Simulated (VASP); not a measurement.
Crystal: Mg2BeS3.

```xyz
6
Lattice="4.1566 0.0000 0.0000 -2.0783 3.5997 0.0000 0.0000 0.0000 9.0653" Properties=species:S:1:pos:R:3 pbc="T T T"
Mg    0.0000    0.0000    5.8624
Mg    0.0000    0.0000    3.2028
Be    0.0000    0.0000    0.0000
S     2.0783    0.0000    4.5326
S    -1.0391    1.7998    4.5326
S     1.0391    1.7998    4.5326
```

The cell was generated, and may not be a known phase.

```yaml
Program: VASP 6.6.1
Task: relaxation of cell and atoms
Functional: PBE
Potentials_or_basis: VASP PAW PBE potentials, release 64 (Mg, Be, S)
Cutoff: 600 eV
k_mesh: 3 × 3 × 2
Occupations: gaussian, width 0.15 eV
Spin: no spin polarisation
```

At the start: pressure 29.3 GPa; volume 22.61 Å³/atom.

Where does the relaxation end?

Over 12 steps the energy falls by 1318.5 meV/atom and the volume is 31.19 Å³/atom (+38.0 %); space group P6/mmm (No. 191, to 0.1 Å) before and after.

The path:
```tsv
step	energy change (eV)	largest force (eV/Å)	pressure (GPa)	volume (Å³)
1	0.0000	4.3832	29.26	135.64
2	-7.0070	0.0546	-2.84	231.01
3	-7.0730	0.2298	-0.96	212.94
4	-7.0857	0.1195	-1.68	218.83
5	-7.5177	0.3204	-1.65	210.18
6	-7.7891	0.5004	-1.31	201.03
7	-7.3696	0.5796	0.96	181.11
8	-7.8280	0.5778	-1.05	197.22
9	-7.8312	0.5931	-0.95	196.00
10	-7.8927	0.3641	0.05	187.94
11	-7.8973	0.2738	0.46	185.13
12	-7.9112	0.0634	0.11	187.12
```

Final structure:
```
Mg Be S
1.0
     5.21488    0.00000    0.00000
    -2.60744    4.51622    0.00000
     0.00000    0.00000    7.94524
Mg Be S
2 1 3
Direct
  0.00000 0.00000 0.67989
  0.00000 0.00000 0.32011
  0.00000 0.00000 0.00000
  0.50000 0.00000 0.50000
  0.00000 0.50000 0.50000
  0.50000 0.50000 0.50000
```

Caveat: the k points lie up to 0.46 Å⁻¹ apart in the final cell, too coarse for converged energies and pressures of a metal; the volume moved by over 15 % at a fixed basis, so the end points are rough; the relaxation stopped at a loose force limit of 0.08 eV/Å, so its end isn't a converged minimum.

The PBE cell relaxation behind this (6 atoms in its input) took 5.3 min on one MPI rank of Intel Xeon 8481C. Launch command: `mpirun -np 1 vasp_std > vasp.out`. The host was shared with other jobs, which can slow a run.
